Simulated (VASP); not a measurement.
# AlN (R3m) in VASP: single point with HSE06

Aim: the single point of AlN with HSE06.

Everything below comes from runs of VASP 6.6.1. Logs are shortened: lines on timing, memory, paths and dates and some standing lists are left out, and cuts for length are marked.

**1. The cell of the first run**

Symmetry: R3m, No. 160, trigonal system. Conventional cell: a = 3.086 Å, b = 3.086 Å, c = 7.733 Å, α = 90.00°, β = 90.00°, γ = 120.00°. Al (site symmetry 3m) has 4 N at 1.90 to 1.92 Å within 2.5 Å. Within 2.5 Å of N (site symmetry 3m) lie 4 Al at 1.90 to 1.92 Å.

**2. Single point, HSE06**

Input file POSCAR:

```
AlN
1.0
    0.0334088238      2.2157592970      2.2157592970
    2.2157592970      0.0334088238      2.2157592970
    2.2157592970      2.2157592970      0.0334088238
Al N
1 1
Direct
    0.0009651360      0.0009651360      0.0009651360
    0.2490348640      0.2490348640      0.2490348640
```

Input file INCAR.step1:

```
ALGO     = Normal         # electronic algorithm
EDIFF    = 1E-5           # SCF threshold, eV
ENCUT    = 520            # plane-wave cutoff, eV
GGA      = PE             # functional
GGA_COMPAT= False        
ISIF     = 2              # what is computed and relaxed
ISMEAR   = 0              # smearing method
LASPH    = True           # aspherical terms in the spheres
LCHARG   = False          # write CHGCAR
LREAL    = False          # projectors in reciprocal space
LWAVE    = True           # write WAVECAR
NBANDS   = 11             # bands
NELM     = 120            # most SCF steps
PREC     = Accurate       # precision mode
SIGMA    = 0.01           # smearing width, eV
```

Input file INCAR.step2:

```
ALGO     = Normal         # electronic algorithm
EDIFF    = 1E-6           # SCF threshold, eV
ENCUT    = 520            # plane-wave cutoff, eV
GGA      = PE             # functional
GGA_COMPAT= False        
HFSCREEN = 0.2079         # screening, 1/A
ISIF     = 2              # what is computed and relaxed
ISMEAR   = 0              # smearing method
ISTART   = 1            
LASPH    = True           # aspherical terms in the spheres
LCHARG   = False          # write CHGCAR
LHFCALC  = True           # exact exchange
LREAL    = False          # projectors in reciprocal space
LWAVE    = False          # write WAVECAR
NBANDS   = 11             # bands
NELM     = 120            # most SCF steps
PREC     = Accurate       # precision mode
PRECFOCK = Normal       
SIGMA    = 0.01           # smearing width, eV
```

Input file KPOINTS:

```
k-points
0
Gamma
  6 6 6
```

Potentials or basis: VASP PAW PBE potentials, release 64 (Al, N).

Command:

```sh
$ cat potpaw_PBE.64/Al/POTCAR potpaw_PBE.64/N/POTCAR > POTCAR
$ cp INCAR.step1 INCAR
$ mpirun -np 1 vasp_std > vasp.out
$ cp INCAR.step2 INCAR
$ mpirun -np 1 vasp_std > vasp.out
```

OUTCAR:

```text
EDIFF = 1E-6
   ENCUT = 520
   GGA = PE
   HFSCREEN = 0.2079
   ISIF = 2
   ISMEAR = 0
   ISTART = 1
   LASPH = True
   LHFCALC = True
   LREAL = False
   NELM = 120
   PREC = Accurate
   PRECFOCK = Normal

 ion  position               nearest neighbor table
   1  0.001  0.001  0.001-   2 1.90   2 1.90   2 1.90   2 1.92
   2  0.249  0.249  0.249-   1 1.90   1 1.90   1 1.90   1 1.92

  LATTYP: Found a trigonal (rhomboedric) cell.
 ALAT       =     3.1337349400
 COS(alpha) =     0.5150192794

  Lattice vectors:

 A1 = (   0.0334088238,   2.2157592970,   2.2157592970)
 A2 = (   2.2157592970,   0.0334088238,   2.2157592970)
 A3 = (   2.2157592970,   2.2157592970,   0.0334088238)

Analysis of symmetry for initial positions (statically):
=====================================================================
 Subroutine PRICEL returns:
 Original cell was already a primitive cell.

 Routine SETGRP: Setting up the symmetry group for a
 trigonal (rhombohedral) supercell.

 Subroutine GETGRP returns: Found  6 space group operations
 (whereof  6 operations were pure point group operations)
 out of a pool of 12 trial point group operations.

The static configuration has the point symmetry C_3v.

Analysis of symmetry for dynamics (positions and initial velocities):
=====================================================================
 Subroutine PRICEL returns:
 Original cell was already a primitive cell.

 Routine SETGRP: Setting up the symmetry group for a
 trigonal (rhombohedral) supercell.

 Subroutine GETGRP returns: Found  6 space group operations
 (whereof  6 operations were pure point group operations)
 out of a pool of 12 trial point group operations.

The dynamic configuration has the point symmetry C_3v.

 Subroutine INISYM returns: Found  6 space group operations
 (whereof  6 operations are pure point group operations),
 and found     1 'primitive' translations

----------------------------------------------------------------------------------------

                                     Primitive cell

  volume of cell :      21.2649

  direct lattice vectors                    reciprocal lattice vectors
     0.033408824  2.215759297  2.215759297    -0.230825093  0.227396450  0.227396450
     2.215759297  0.033408824  2.215759297     0.227396450 -0.230825093  0.227396450
     2.215759297  2.215759297  0.033408824     0.227396450  0.227396450 -0.230825093

  length of vectors
     3.133734940  3.133734940  3.133734940     0.395851631  0.395851631  0.395851631

  position of ions in fractional coordinates (direct lattice)
     0.000965136  0.000965136  0.000965136
     0.249034864  0.249034864  0.249034864

  ion indices of the primitive-cell ions
   primitive index   ion index
                 1           1
                 2           2

----------------------------------------------------------------------------------------

 KPOINTS: k-points

Automatic generation of k-mesh.
 Grid dimensions read from file:
 generate k-points for:    6    6    6

 Generating k-lattice:

  Cartesian coordinates                     Fractional coordinates (reciprocal lattice)
    -0.038470849  0.037899408  0.037899408     0.166666667  0.000000000 -0.000000000
     0.037899408 -0.038470849  0.037899408     0.000000000  0.166666667 -0.000000000
     0.037899408  0.037899408 -0.038470849     0.000000000  0.000000000  0.166666667

  Length of vectors
     0.065975272  0.065975272  0.065975272

  Shift w.r.t. Gamma in fractional coordinates (k-lattice)
     0.000000000  0.000000000  0.000000000

 Subroutine IBZKPT returns following result:
 ===========================================

 Found     32 irreducible k-points:

 Following reciprocal coordinates:
            Coordinates               Weight
  0.000000  0.000000  0.000000      1.000000
  0.166667  0.000000  0.000000      6.000000
  0.333333  0.000000  0.000000      6.000000
  0.500000  0.000000  0.000000      3.000000
  0.166667  0.166667 -0.000000      6.000000
  0.333333  0.166667  0.000000     12.000000
[... 16 lines left out ...]
  0.500000  0.500000  0.166667      6.000000
 -0.333333  0.500000  0.166667     12.000000
 [... further k-points ...]
   k-points           NKPTS =     32   k-points in BZ     NKDIM =    216   number of bands    NBANDS=     11
   number of dos      NEDOS =    301   number of ions     NIONS =      2
   total plane-waves  NPLWV =  13824
   dimension x,y,z NGX =    24 NGY =   24 NGZ =   24
   dimension x,y,z NGXF=    48 NGYF=   48 NGZF=   48
   ions per type =               1   1
   NGX,Y,Z   is equivalent  to a cutoff of  12.73, 12.73, 12.73 a.u.
   NGXF,Y,Z  is equivalent  to a cutoff of  25.46, 25.46, 25.46 a.u.
 SYSTEM =  unknown system
   PREC   = accura    normal or accurate (medium, high low for compatibility)
   ISTART =      1    job   : 0-new  1-cont  2-samecut
   ICHARG =      0    charge: 1-file 2-atom 10-const
   ISPIN  =      1    spin polarized calculation?
   LNONCOLLINEAR =      F non collinear calculations
   LSORBIT =      F    spin-orbit coupling
   LASPH  =      T    aspherical Exc in radial PAW
   ENCUT  =  520.0 eV  38.22 Ry    6.18 a.u.   5.83  5.83  5.83*2*pi/ulx,y,z
   NELM   =    120;   NELMIN=  2; NELMDL=  0     # of ELM steps
   EDIFF  = 0.1E-05   stopping-criterion for ELM
   LREAL  =      F    real-space projection
   EDIFFG = 0.1E-04   stopping-criterion for IOM
   NSW    =      0    number of steps for IOM
   IBRION =     -1    ionic relax: 0-MD 1-quasi-New 2-CG
   NFREE  =      0    steps in history (QN), initial steepest desc. (CG)
   ISIF   =      2    stress and relaxation
   ISYM   =      3    0-nonsym 1-usesym 2-fastsym
   POTIM  = 0.5000    time-step for ionic-motion
   TEBEG  =    0.0;   TEEND  =   0.0 temperature during run
   PSTRESS=    0.0 pullay stress
   NELECT =       8.0000    total number of electrons
   NUPDOWN=      -1.0000    fix difference up-down
   EMIN   =  10.00;   EMAX   =-10.00  energy-range for DOS
   EFERMI =   0.00;   METHOD = LEGACY
   ISMEAR =     0;   SIGMA  =   0.01  broadening in eV -4-tet -1-fermi 0-gaus
   EFERMI_NEDOS =   21; number of points for ismear=-14 and -15
   IALGO  =     38    algorithm
   IMIX   =      1    mixing-type and parameters
     AMIX     =   0.40;   BMIX     =  1.00
     AMIX_MAG =   1.60;   BMIX_MAG =  1.00
  volume/ion in A,a.u.               =      10.63        71.75
  Fermi-wavevector in a.u.,A,eV,Ry     =   1.181817  2.233311 19.003152  1.396692
  Thomas-Fermi vector in A             =   2.318083
   LORBIT       =      0    0 simple, 1 ext, 2 COOP (PROOUT), +10 PAW based schemes
   GGA     = PE    functional components
   LHFCALC =     T    Hartree Fock is set to
   PRECFOCK=normal    Normal, Fast or Accurate (Low or Medium for compatibility)
   ENCUT4O =  -1.0   cutoff for four orbital integrals eV
   NKREDX  =     1    reduce k-point grid by
   NKREDY  =     1    reduce k-point grid by
   NKREDZ  =     1    reduce k-point grid by
   AEXX    =    0.2500 exact exchange contribution
   HFSCREEN=    0.2079 screening length (either q_TF or 0.3 A-1)
   HFSCREENC=   0.2079 screening length for correlation (either q_TF or 0.3 A-1)
   ENCUTFOCK=  -1.0 apply spherical cutoff to Coloumb kernel
   IVDW    =     0    specifies the selected vdW correction
   LEPSILON=     F    determine dielectric tensor
   LRPA    =     F    only Hartree local field effects (RPA)
 non-spin polarized calculation
 Gauss-broadening in eV      SIGMA  =   0.01
  energy-cutoff  :      520.00
  volume of cell :       21.26
 maximum number of plane-waves:       584
  NGX = 18; NGY = 18; NGZ = 18

 number of electron       8.0000000 magnetization

 Free energy of the ion-electron system (eV)
  ---------------------------------------------------
  ext. energy  EPLUGINS =         0.00000000
  ---------------------------------------------------
  free energy    TOTEN  =       -17.37919685 eV

  energy without entropy =      -17.37919685  energy(sigma->0) =      -17.37919685

 E-fermi :   4.9963     XC(G=0):  -8.9451

 val. band max:        4.9279253509   @ k =   0.0000   0.0000   0.0000
 cond. band min:       9.3879897479   @ k =   0.5000   0.5000   0.0000
 fundamental gap:      4.4600643969
 Fermi energy:         4.9962809821

 k-point     1 :       0.0000    0.0000    0.0000
  band No.  band energies     occupation
      1     -11.4914      2.00000
      2       4.7410      2.00000
      3       4.9279      2.00000
      4       4.9279      2.00000
      5      10.1996      0.00000
      6      18.5046      0.00000
      7      19.0931      0.00000
      8      19.0931      0.00000
      9      24.2740      0.00000
     10      24.2740      0.00000
     11      25.5110      0.00000

 k-point     2 :       0.1667    0.0000    0.0000
  band No.  band energies     occupation
      1     -11.0703      2.00000
      2       2.9509      2.00000
      3       4.6213      2.00000
      4       4.7675      2.00000
      5      11.6739      0.00000
      6      18.0725      0.00000
      7      18.8407      0.00000
      8      19.2353      0.00000
      9      22.1891      0.00000
     10      22.4992      0.00000
     11      24.0735      0.00000

 k-point     3 :       0.3333    0.0000    0.0000
  band No.  band energies     occupation
      1     -10.0316      2.00000
      2       0.0353      2.00000
      3       4.3668      2.00000
      4       4.4765      2.00000
      5      13.1185      0.00000
      6      16.8366      0.00000
      7      17.8942      0.00000
      8      18.1434      0.00000
      9      23.6726      0.00000
     10      23.8698      0.00000
     11      24.3715      0.00000

 k-point     4 :       0.5000    0.0000    0.0000
  band No.  band energies     occupation
      1      -9.3398      2.00000
      2      -1.3665      2.00000
      3       4.2521      2.00000
      4       4.3437      2.00000
      5      13.4619      0.00000
      6      16.3187      0.00000
      7      17.2858      0.00000
      8      17.5316      0.00000
      9      24.4856      0.00000
     10      26.5277      0.00000
     11      27.1553      0.00000
[... 239 lines left out ...]
 k-point    22 :      -0.1667    0.3333    0.1667
  band No.  band energies     occupation
      1      -9.2999      2.00000
      2       0.2446      2.00000
      3       2.3940      2.00000
      4       3.5310      2.00000
      5      12.6050      0.00000
      6      16.6468      0.00000
      7      17.2215      0.00000
      8      19.9947      0.00000
      9      22.2605      0.00000
     10      26.7266      0.00000
     11      29.7407      0.00000

 k-point    23 :       0.5000    0.5000    0.1667
  band No.  band energies     occupation
      1      -8.9397      2.00000
      2      -0.0183      2.00000
      3       2.0841      2.00000
      4       3.3460      2.00000
      5      10.8669      0.00000
      6      15.8878      0.00000
      7      19.5481      0.00000
      8      21.3207      0.00000
      9      21.8491      0.00000
     10      28.2567      0.00000
     11      30.5715      0.00000

 k-point    24 :      -0.3333    0.5000    0.1667
  band No.  band energies     occupation
      1      -8.6676      2.00000
      2       0.2253      2.00000
      3       1.8678      2.00000
      4       2.2429      2.00000
      5      11.3912      0.00000
      6      16.6280      0.00000
      7      19.3479      0.00000
      8      19.7109      0.00000
      9      23.2331      0.00000
     10      26.8765      0.00000
     11      31.2179      0.00000

 [... further k-points ...]

------------------------ aborting loop because EDIFF is reached ----------------------------------------

  FORCE on cell =-STRESS in cart. coord.  units (eV):
  Direction    XX          YY          ZZ          XY          YZ          ZX
  --------------------------------------------------------------------------------------
  -------------------------------------------------------------------------------------
  Total       -0.6225903     -0.6225903     -0.6225903     -0.3850126     -0.3850126     -0.3850126
  in kB      -46.9082825    -46.9082825    -46.9082825    -29.0082885    -29.0082885    -29.0082885
  external PRESSURE =     -46.9082825 kB  Pullay stress =       0.0000000 kB

 VOLUME and BASIS-vectors are now :
 -----------------------------------------------------------------------------
  energy-cutoff  :      520.00
  volume of cell :       21.26
      direct lattice vectors                 reciprocal lattice vectors
     0.033408824  2.215759297  2.215759297    -0.230825093  0.227396450  0.227396450
     2.215759297  0.033408824  2.215759297     0.227396450 -0.230825093  0.227396450
     2.215759297  2.215759297  0.033408824     0.227396450  0.227396450 -0.230825093

 POSITION                                       TOTAL-FORCE (eV/Angst)
 -----------------------------------------------------------------------------------
      0.00431      0.00431      0.00431        -0.011631     -0.011631     -0.011631
      1.11192      1.11192      1.11192         0.011631      0.011631      0.011631
 -----------------------------------------------------------------------------------
    total drift:                               -0.000099     -0.000099     -0.000099

  FREE ENERGIE OF THE ION-ELECTRON SYSTEM (eV)
  ---------------------------------------------------
  free  energy   TOTEN  =       -17.3791968495 eV

  energy  without entropy=      -17.3791968495  energy(sigma->0) =      -17.37919685
```

Run time: 11 min. Hardware: 1 thread of Oxide Virtual Turin-like, shared host; peak memory 0.21 GiB.

Results:

```yaml
Free_energy: -17.3792 eV
Pressure: -4.7 GPa
Largest_force: 0.020 eV/Å
Band_gap_on_the_k_mesh: 4.46 eV (least direct gap 5.27 eV)
```

Forces on the atoms (eV/Å):
```
Al  -0.012 -0.012 -0.012
N    0.012  0.012  0.012
```

Stress tensor (GPa, compression positive):
```
-4.69 -2.90 -2.90
-2.90 -4.69 -2.90
-2.90 -2.90 -4.69
```

Levels at points of the mesh, in eV from the valence-band top:
```tsv
k point	band 1	band 2	band 3	band 4	band 5	band 6	band 7	band 8	band 9
(0.00, 0.00, 0.00)	-16.42	-0.19	0.00	0.00	5.27	13.58	14.17	14.17	19.35
(0.50, 0.00, 0.00)	-14.27	-6.29	-0.68	-0.58	8.53	11.39	12.36	12.60	19.56
(0.50, 0.50, 0.00)	-13.64	-5.33	-2.10	-1.88	4.46	9.89	15.71	17.46	17.53
(0.50, 0.50, 0.50)	-14.39	-6.41	-0.49	-0.49	8.80	11.41	12.81	12.81	19.58
```

Caveat: the cell stands under tension; the PAW data sets were made with another functional, which shifts forces and pressure a little. A k mesh can miss the band edges.
